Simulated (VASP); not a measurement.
# GeW2 (P6/mmm) in VASP: relaxation of cell and atoms with PBE

Aim: the relaxation of cell and atoms of GeW2 with PBE.

All numbers are computed with VASP 6.6.1; they aren't measurements. Logs are shortened: lines on timing, memory, paths and dates and some standing lists are left out, and cuts for length are marked.

### Step 1. The cell of the first run

The structure is hexagonal, space group P6/mmm (No. 191). The conventional cell has a = 4.667 Å, b = 4.667 Å, c = 2.641 Å, α = 90.00°, β = 90.00°, γ = 120.00°. Ge (site symmetry 6/mmm) has 2 Ge at 2.64 Å and 12 W at 3.00 Å within 3.5 Å. W (site symmetry -6m2) has 5 W at 2.64 to 2.69 Å and 6 Ge at 3.00 Å within 3.5 Å.

The cell was generated, and may not be a known phase.

### Step 2. Relaxation of cell and atoms, PBE

File INCAR:

```
SYSTEM = GeW2
ALGO = Normal ; EDIFF = 1E-7
EDIFFG = -0.01 ; ENCUT = 500
GGA = PE ; GGA_COMPAT = .FALSE.
IBRION = 2 ; ISIF = 3
ISMEAR = 0 ; LASPH = .TRUE.
LCHARG = .FALSE. ; LREAL = .FALSE.
LWAVE = .FALSE. ; NELM = 120
NELMIN = 4 ; NSW = 100
PREC = Accurate ; SIGMA = 0.1
```

File KPOINTS:

```
k-points
0
G
  12 12 18
  0 0 0
```

File POSCAR:

```
GeW2
1.0
    4.6672254911      0.0000000000      0.0000000000
   -2.3336127455      4.0419358405      0.0000000000
    0.0000000000      0.0000000000      2.6413658614
Ge W
1 2
Direct
    0.0000000000      0.0000000000      0.0000000000
    0.6666666667      0.3333333333      0.5000000000
    0.3333333333      0.6666666667      0.5000000000
```

Potentials or basis: VASP PAW PBE potentials, release 64 (Ge_d, W_sv).

Started as:

```
$ cat potpaw_PBE.64/Ge_d/POTCAR potpaw_PBE.64/W_sv/POTCAR > POTCAR
$ mpirun -np 1 vasp_std > vasp.out
```

OUTCAR:

```text
SYSTEM = GeW2
   EDIFF = 1E-7
   EDIFFG = -0.01
   ENCUT = 500
   GGA = PE
   IBRION = 2
   ISIF = 3
   ISMEAR = 0
   LASPH = .TRUE.
   LREAL = .FALSE.
   NELM = 120
   NELMIN = 4
   NSW = 100
   PREC = Accurate

 ion  position               nearest neighbor table
   1  0.000  0.000  0.000-   2 3.00   3 3.00   2 3.00   3 3.00   3 3.00   3 3.00   2 3.00   2 3.00
                             2 3.00   2 3.00   3 3.00   3 3.00
   2  0.667  0.333  0.500-   3 2.69   3 2.69   3 2.69   1 3.00   1 3.00   1 3.00   1 3.00   1 3.00
                             1 3.00
   3  0.333  0.667  0.500-   2 2.69   2 2.69   2 2.69   1 3.00   1 3.00   1 3.00   1 3.00   1 3.00
                             1 3.00

  LATTYP: Found a hexagonal cell.
 ALAT       =     4.6672254911
 C/A-ratio  =     0.5659392002

  Lattice vectors:

 A1 = (   4.6672254911,   0.0000000000,   0.0000000000)
 A2 = (  -2.3336127455,   4.0419358405,   0.0000000000)
 A3 = (   0.0000000000,   0.0000000000,   2.6413658614)

Analysis of symmetry for initial positions (statically):
=====================================================================
 Subroutine PRICEL returns:
 Original cell was already a primitive cell.

 Routine SETGRP: Setting up the symmetry group for a
 hexagonal supercell.

 Subroutine GETGRP returns: Found 24 space group operations
 (whereof 24 operations were pure point group operations)
 out of a pool of 24 trial point group operations.

The static configuration has the point symmetry D_6h.

Analysis of symmetry for dynamics (positions and initial velocities):
=====================================================================
 Subroutine PRICEL returns:
 Original cell was already a primitive cell.

 Routine SETGRP: Setting up the symmetry group for a
 hexagonal supercell.

 Subroutine GETGRP returns: Found 24 space group operations
 (whereof 24 operations were pure point group operations)
 out of a pool of 24 trial point group operations.

The dynamic configuration has the point symmetry D_6h.

 Subroutine INISYM returns: Found 24 space group operations
 (whereof 24 operations are pure point group operations),
 and found     1 'primitive' translations

----------------------------------------------------------------------------------------

                                     Primitive cell

  volume of cell :      49.8284

  direct lattice vectors                    reciprocal lattice vectors
     4.667225491  0.000000000  0.000000000     0.214260057  0.123703102  0.000000000
    -2.333612745  4.041935840  0.000000000     0.000000000  0.247406203  0.000000000
     0.000000000  0.000000000  2.641365861     0.000000000  0.000000000  0.378592006

  length of vectors
     4.667225491  4.667225491  2.641365861     0.247406203  0.247406203  0.378592006

  position of ions in fractional coordinates (direct lattice)
     0.000000000  0.000000000  0.000000000
     0.666666667  0.333333333  0.500000000
     0.333333333  0.666666667  0.500000000

  ion indices of the primitive-cell ions
   primitive index   ion index
                 1           1
                 2           2
                 3           3

----------------------------------------------------------------------------------------

 KPOINTS: k-points

Automatic generation of k-mesh.
 Grid dimensions read from file:
 generate k-points for:   12   12   18

 Generating k-lattice:

  Cartesian coordinates                     Fractional coordinates (reciprocal lattice)
     0.017855005  0.010308592  0.000000000     0.083333333  0.000000000  0.000000000
     0.000000000  0.020617184  0.000000000     0.000000000  0.083333333  0.000000000
     0.000000000  0.000000000  0.021032889     0.000000000  0.000000000  0.055555556

  Length of vectors
     0.020617184  0.020617184  0.021032889

  Shift w.r.t. Gamma in fractional coordinates (k-lattice)
     0.000000000  0.000000000  0.000000000

 Subroutine IBZKPT returns following result:
 ===========================================

 Found    190 irreducible k-points:

 Following reciprocal coordinates:
            Coordinates               Weight
  0.000000  0.000000  0.000000      1.000000
  0.083333 -0.000000  0.000000      6.000000
  0.166667 -0.000000  0.000000      6.000000
  0.250000 -0.000000  0.000000      6.000000
  0.333333 -0.000000  0.000000      6.000000
  0.416667 -0.000000  0.000000      6.000000
[... 16 lines left out ...]
  0.250000 -0.000000  0.055556     12.000000
  0.333333 -0.000000  0.055556     12.000000
 [... further k-points ...]
   k-points           NKPTS =    190   k-points in BZ     NKDIM =    190   number of bands    NBANDS=     25
   number of dos      NEDOS =    301   number of ions     NIONS =      3
   total plane-waves  NPLWV =  25920
   dimension x,y,z NGX =    36 NGY =   36 NGZ =   20
   dimension x,y,z NGXF=    72 NGYF=   72 NGZF=   40
   ions per type =               1   2
   NGX,Y,Z   is equivalent  to a cutoff of  12.82, 12.82, 12.59 a.u.
   NGXF,Y,Z  is equivalent  to a cutoff of  25.65, 25.65, 25.18 a.u.
 SYSTEM =  GeW2
   PREC   = accura    normal or accurate (medium, high low for compatibility)
   ISTART =      0    job   : 0-new  1-cont  2-samecut
   ICHARG =      2    charge: 1-file 2-atom 10-const
   ISPIN  =      1    spin polarized calculation?
   LNONCOLLINEAR =      F non collinear calculations
   LSORBIT =      F    spin-orbit coupling
   LASPH  =      T    aspherical Exc in radial PAW
   ENCUT  =  500.0 eV  36.75 Ry    6.06 a.u.   8.51  8.51  4.82*2*pi/ulx,y,z
   NELM   =    120;   NELMIN=  4; NELMDL= -5     # of ELM steps
   EDIFF  = 0.1E-06   stopping-criterion for ELM
   LREAL  =      F    real-space projection
   EDIFFG = -.1E-01   stopping-criterion for IOM
   NSW    =    100    number of steps for IOM
   IBRION =      2    ionic relax: 0-MD 1-quasi-New 2-CG
   NFREE  =      1    steps in history (QN), initial steepest desc. (CG)
   ISIF   =      3    stress and relaxation
   ISYM   =      2    0-nonsym 1-usesym 2-fastsym
   POTIM  = 0.5000    time-step for ionic-motion
   TEBEG  =    0.0;   TEEND  =   0.0 temperature during run
   PSTRESS=    0.0 pullay stress
   NELECT =      42.0000    total number of electrons
   NUPDOWN=      -1.0000    fix difference up-down
   EMIN   =  10.00;   EMAX   =-10.00  energy-range for DOS
   EFERMI =   0.00;   METHOD = LEGACY
   ISMEAR =     0;   SIGMA  =   0.10  broadening in eV -4-tet -1-fermi 0-gaus
   EFERMI_NEDOS =   21; number of points for ismear=-14 and -15
   IALGO  =     38    algorithm
   IMIX   =      4    mixing-type and parameters
     AMIX     =   0.40;   BMIX     =  1.00
     AMIX_MAG =   1.60;   BMIX_MAG =  1.00
  volume/ion in A,a.u.               =      16.61       112.09
  Fermi-wavevector in a.u.,A,eV,Ry     =   1.546437  2.922343 32.537906  2.391469
  Thomas-Fermi vector in A             =   2.651674
   LORBIT       =      0    0 simple, 1 ext, 2 COOP (PROOUT), +10 PAW based schemes
   GGA     = PE    functional components
   LHFCALC =     F    Hartree Fock is set to
   AEXX    =    0.0000 exact exchange contribution
   IVDW    =     0    specifies the selected vdW correction
   LEPSILON=     F    determine dielectric tensor
   LRPA    =     F    only Hartree local field effects (RPA)
 conjugate gradient relaxation of ions
 non-spin polarized calculation
 Gauss-broadening in eV      SIGMA  =   0.10
  energy-cutoff  :      500.00
  volume of cell :       49.83
 maximum number of plane-waves:      1294
 NGX is ok and might be reduce to    36
   NGX = 17   NGY = 17   NGZ =  9

--------------------------------------- Ionic step        1  -------------------------------------------

 number of electron      41.9999994 magnetization

 Free energy of the ion-electron system (eV)
  ---------------------------------------------------
  ext. energy  EPLUGINS =         0.00000000
  ---------------------------------------------------
  free energy    TOTEN  =       -27.78742414 eV

  energy without entropy =      -27.77536822  energy(sigma->0) =      -27.78139618

------------------------ aborting loop because EDIFF is reached ----------------------------------------

  FORCE on cell =-STRESS in cart. coord.  units (eV):
  Direction    XX          YY          ZZ          XY          YZ          ZX
  --------------------------------------------------------------------------------------
  -------------------------------------------------------------------------------------
  Total        0.0469096      0.0469096      1.5072562      0.0000000      0.0000000      0.0000000
  in kB        1.5083258      1.5083258     48.4641828      0.0000000      0.0000000      0.0000000
  external PRESSURE =      17.1602781 kB  Pullay stress =       0.0000000 kB
[... 22 lines left out ...]
  energy  without entropy=      -27.7753682233  energy(sigma->0) =      -27.78139618

--------------------------------------- Ionic step        2  -------------------------------------------

 number of electron      41.9999986 magnetization

 E-fermi :   9.8731     XC(G=0): -12.7309

 val. band max:        9.8551274207   @ k =   0.0833   0.0833   0.2222
 cond. band min:       9.8797532031   @ k =   0.4167  -0.0000   0.3889
 fundamental gap:      0.0246257824
 Fermi energy:         9.8731424341

 k-point     1 :       0.0000    0.0000    0.0000
  band No.  band energies     occupation
      1     -64.2763      2.00000
      2     -64.1686      2.00000
      3     -28.7758      2.00000
      4     -28.7758      2.00000
      5     -28.1232      2.00000
      6     -28.0991      2.00000
[... 882 lines left out ...]
  energy  without entropy=      -27.7850036512  energy(sigma->0) =      -27.79213565

--------------------------------------- Ionic step        8  -------------------------------------------

 number of electron      41.9999984 magnetization

 Free energy of the ion-electron system (eV)
  ---------------------------------------------------
  ext. energy  EPLUGINS =         0.00000000
  ---------------------------------------------------
  free energy    TOTEN  =       -27.79928066 eV

  energy without entropy =      -27.78512746  energy(sigma->0) =      -27.79220406

 E-fermi :  10.1063     XC(G=0): -12.8248

 val. band max:       10.0905824820   @ k =   0.0833   0.0833   0.2222
 cond. band min:      10.1173373452   @ k =   0.3333   0.1667   0.5000
 fundamental gap:      0.0267548632
 Fermi energy:        10.1063327026

 k-point     1 :       0.0000    0.0000    0.0000
  band No.  band energies     occupation
      1     -64.0254      2.00000
      2     -63.9101      2.00000
      3     -28.5518      2.00000
      4     -28.5518      2.00000
      5     -27.8507      2.00000
      6     -27.8410      2.00000
[... 693 lines left out ...]
  FREE ENERGIE OF THE ION-ELECTRON SYSTEM (eV)
  ---------------------------------------------------
  free  energy   TOTEN  =       -27.7992806642 eV

  energy  without entropy=      -27.7851274554  energy(sigma->0) =      -27.79220406

 reached required accuracy - stopping structural energy minimisation
```

Wall time 29 min (1 thread of Oxide Virtual Turin-like, shared host); peak memory 0.3 GiB.

What came out:

```yaml
Free_energy: -27.7993 eV
Relaxed_volume: 16.75 Å³/atom
Relaxed_cell: a = 4.646 Å, b = 4.646 Å, c = 2.687 Å, α = 90.00°, β = 90.00°, γ = 120.00°
Space_group_after_relaxing_to_0.1_Å: P6/mmm (No. 191)
Energy_gained_by_relaxing: 4.0 meV/atom
Ionic_steps: 8
Pressure_after_relaxing: 0.0 GPa
Band_gap_on_the_k_mesh: zero (bands 21 and 22 overlap by 2.11 eV)
```

The path:
| step | energy change (eV) | largest force (eV/Å) | pressure (GPa) | volume (Å³) |
| --- | --- | --- | --- | --- |
| 1 | 0.0000 | 0.0000 | 1.72 | 49.83 |
| 2 | -0.0030 | 0.0000 | -3.16 | 51.11 |
| 3 | -0.0093 | 0.0000 | -0.96 | 50.51 |
| 4 | -0.0114 | 0.0000 | 0.65 | 50.07 |
| 5 | -0.0118 | 0.0000 | 0.15 | 50.19 |
| 6 | -0.0118 | 0.0000 | 0.15 | 50.20 |
| 7 | -0.0118 | 0.0000 | -0.13 | 50.27 |
| 8 | -0.0119 | 0.0000 | -0.02 | 50.24 |

Final structure:
```yaml
crystal:
  lattice:
    - [4.64631, 0.00000, 0.00000]
    - [-2.32315, 4.02382, 0.00000]
    - [0.00000, 0.00000, 2.68721]
  atoms:
    - { symbol: Ge, position: [0.00000, 0.00000, 0.00000] }
    - { symbol: W, position: [0.66667, 0.33333, 0.50000] }
    - { symbol: W, position: [0.33333, 0.66667, 0.50000] }
```

Caveat: spin-orbit coupling is left out, which moves the levels of the heavy elements.

The gap in the log of VASP goes by the Fermi energy; the results here count the filled bands.